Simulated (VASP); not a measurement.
# Si2Mo (I4/mmm) in VASP: a series of runs, part 2 of 2

VASP 6.6.1.

## Step 3: Single point, PBE (biaxial strain in the a-b plane: +4.5 %, then relaxed in part)

INCAR reads:

```
PREC = Accurate ; ENCUT = 520
EDIFF = 1E-6 ; ISMEAR = 0
SIGMA = 0.1 ; LREAL = F
LASPH = T ; NELM = 80
ALGO = Normal ; ISIF = 2
LWAVE = F ; LCHARG = T
GGA = PE ; LELF = T
LVHAR = T ; NBANDS = 31
```

KPOINTS reads:

```
Automatic mesh
0
Gamma
  12 12 6
```

POSCAR reads:

```
Si2Mo
1.0
    3.3616054943      0.0000000000      0.0000000000
    0.0000000000      3.3616054943      0.0000000000
    0.0000000000      0.0000000000      7.7671801539
Si Mo
4 2
Direct
    0.0000000000      0.0000000000      0.3357137981
    0.5000000000      0.5000000000      0.1642862019
    0.5000000000      0.5000000000      0.8357137981
    0.0000000000      0.0000000000      0.6642862019
    0.0000000000      0.0000000000      0.0000000000
    0.5000000000      0.5000000000      0.5000000000
```

Potentials or basis: VASP PAW PBE potentials, release 64 (Si, Mo_sv).

Command:

```
> cat potpaw_PBE.64/Si/POTCAR potpaw_PBE.64/Mo_sv/POTCAR > POTCAR
> mpirun -np 1 vasp_std > vasp.out
```

OUTCAR:

```text
PREC = Accurate
   ENCUT = 520
   EDIFF = 1E-6
   ISMEAR = 0
   LREAL = F
   LASPH = T
   NELM = 80
   ISIF = 2
   GGA = PE

 ion  position               nearest neighbor table
   1  0.000  0.000  0.336-   4 2.55   5 2.61   6 2.70   6 2.70   6 2.70   6 2.70   2 2.72   2 2.72
                             2 2.72   2 2.72
   2  0.500  0.500  0.164-   3 2.55   6 2.61   5 2.70   5 2.70   5 2.70   5 2.70   1 2.72   1 2.72
                             1 2.72   1 2.72
   3  0.500  0.500  0.836-   2 2.55   6 2.61   5 2.70   5 2.70   5 2.70   5 2.70   4 2.72   4 2.72
                             4 2.72   4 2.72
[... 1047 lines left out ...]
  Total       -9.4366756     -9.4366756      0.0736846      0.0000000     -0.0000000      0.0000000
  in kB     -172.2553575   -172.2553575      1.3450244      0.0000000     -0.0000000      0.0000000
  external PRESSURE =    -114.3885635 kB  Pullay stress =       0.0000000 kB

 VOLUME and BASIS-vectors are now :
 -----------------------------------------------------------------------------
  energy-cutoff  :      520.00
  volume of cell :       87.77
      direct lattice vectors                 reciprocal lattice vectors
     3.361605494  0.000000000  0.000000000     0.297476906  0.000000000  0.000000000
     0.000000000  3.361605494  0.000000000     0.000000000  0.297476906  0.000000000
     0.000000000  0.000000000  7.767180154     0.000000000  0.000000000  0.128746853

 POSITION                                       TOTAL-FORCE (eV/Angst)
 -----------------------------------------------------------------------------------
      0.00000      0.00000      2.60755        -0.000000     -0.000000      0.005106
      1.68080      1.68080      1.27604         0.000000     -0.000000     -0.005106
      1.68080      1.68080      6.49114        -0.000000     -0.000000      0.005106
      0.00000      0.00000      5.15963        -0.000000      0.000000     -0.005106
      0.00000      0.00000      0.00000        -0.000000     -0.000000     -0.000000
      1.68080      1.68080      3.88359         0.000000      0.000000     -0.000000
 -----------------------------------------------------------------------------------
    total drift:                                0.000000      0.000000      0.000000

  FREE ENERGIE OF THE ION-ELECTRON SYSTEM (eV)
  ---------------------------------------------------
  free  energy   TOTEN  =       -46.0966413894 eV

  energy  without entropy=      -46.0939961657  energy(sigma->0) =      -46.09531878
```

stdout:

```text
POSCAR found type information on POSCAR SiMo
 POSCAR found :  2 types and       6 ions
 scaLAPACK will be used
 LDA part: xc-table for (Slater+PW92), standard interpolation
 POSCAR, INCAR and KPOINTS ok, starting setup
 FFT: planning ... GRIDC
 FFT: planning ... GRID_SOFT
 FFT: planning ... GRID
 WAVECAR not read
 entering main loop
```

Run time: 1.9 min. Hardware: 1 thread of Intel Xeon 6975P-C (Granite Rapids), shared host; peak memory 0.37 GiB.

Results:

```yaml
Free_energy: -46.0966 eV
Pressure: -11.4 GPa
Largest_force: 0.005 eV/Å
Band_gap_on_the_k_mesh: zero (bands 22 and 23 overlap by 0.64 eV)
```

Forces on the atoms (eV/Å):
```
Si   0.000  0.000  0.005
Si   0.000  0.000 -0.005
Si   0.000  0.000  0.005
Si   0.000  0.000 -0.005
Mo   0.000  0.000  0.000
Mo   0.000  0.000  0.000
```

Caveat: the cell differs from its parent crystal (biaxial strain in the a-b plane: +4.5 %, then relaxed in part); the stress differs along the axes, from -17 to 0 GPa.

## Step 4: Single point, PBE

INCAR reads:

```
SYSTEM = Si2Mo
ALGO = Normal ; EDIFF = 1E-6
ENCUT = 520 ; GGA = PE
ISIF = 2 ; ISMEAR = 0
LASPH = .True. ; LCHARG = .True.
LELF = .True. ; LREAL = .False.
LVHAR = .True. ; LWAVE = .False.
NBANDS = 18 ; NELM = 80
PREC = Accurate ; SIGMA = 0.1
```

KPOINTS reads:

```
k-points
0
Gamma
  18 18 18
  0 0 0
```

POSCAR reads:

```
Si2Mo
1.0
   -1.6084236815      1.6084236815      3.9365100056
    1.6084236815     -1.6084236815      3.9365100056
    1.6084236815      1.6084236815     -3.9365100056
Si Mo
2 1
Direct
    0.3350991396      0.3350991396      0.0000000000
    0.6649008604      0.6649008604      0.0000000000
    0.0000000000      0.0000000000      0.0000000000
```

Command:

```
> cat potpaw_PBE.64/Si/POTCAR potpaw_PBE.64/Mo_sv/POTCAR > POTCAR
> mpirun -np 1 vasp_std > vasp.out
```

Wall time 2.8 min (1 thread of Intel Xeon 6975P-C (Granite Rapids), shared host); peak memory 0.46 GiB.

The run converged. Its results:

| Item | Value |
| --- | --- |
| Free energy | -23.2623 eV |
| Pressure | 0.2 GPa |
| Largest force | 0.004 eV/Å |
| Band gap on the k mesh | zero (bands 11 and 12 overlap by 0.94 eV) |

Forces on the atoms (eV/Å):
```
Si   0.000  0.000 -0.004
Si   0.000  0.000  0.004
Mo   0.000  0.000  0.000
```

Levels at points of the mesh, in eV from the Fermi level:
| k point | band 9 | band 10 | band 11 | band 12 | band 13 | band 14 |
| --- | --- | --- | --- | --- | --- | --- |
| (0.00, 0.00, 0.00) | -2.58 | -2.58 | 0.36 | 3.07 | 3.25 | 3.47 |
| (0.50, 0.00, 0.00) | -2.54 | -2.52 | -0.49 | 2.21 | 3.07 | 3.97 |
| (0.50, 0.50, 0.00) | -4.39 | -3.00 | -1.21 | 2.26 | 2.67 | 3.10 |
| (0.50, 0.50, 0.50) | -0.57 | -0.57 | -0.48 | -0.48 | 0.49 | 4.69 |

## Step 5: The runs side by side

| cell | k mesh | gap on the mesh (eV) | pressure (GPa) | largest force (eV/Å) |
| --- | --- | --- | --- | --- |
| a = 3.362, b = 3.362, c = 7.660 Å, 6 atoms, atomic positions A | 12 × 12 × 6 | none | -8.7 | 0.01 |
| a = 3.362, b = 3.362, c = 7.767 Å, 6 atoms, atomic positions B | 12 × 12 × 6 | none | -11.4 | 0.01 |
| a = 4.546 Å, angles 138.6, 138.6, 60.0°, 3 atoms, atomic positions C | 18 × 18 × 18 | none | 0.2 | - |

Alike in all rows: task single point; level PBE; potentials or basis VASP PAW PBE potentials, release 64 (Si, Mo_sv); no spin polarisation; cutoff (eV) 520; smearing gaussian 0.1 eV.

Caveats: the stress differs along the axes, from -17 to 7 GPa (at least some runs); the stress differs along the axes, from -17 to 0 GPa (at least some runs).

Absolute energies hang on the potentials; compare differences alone.
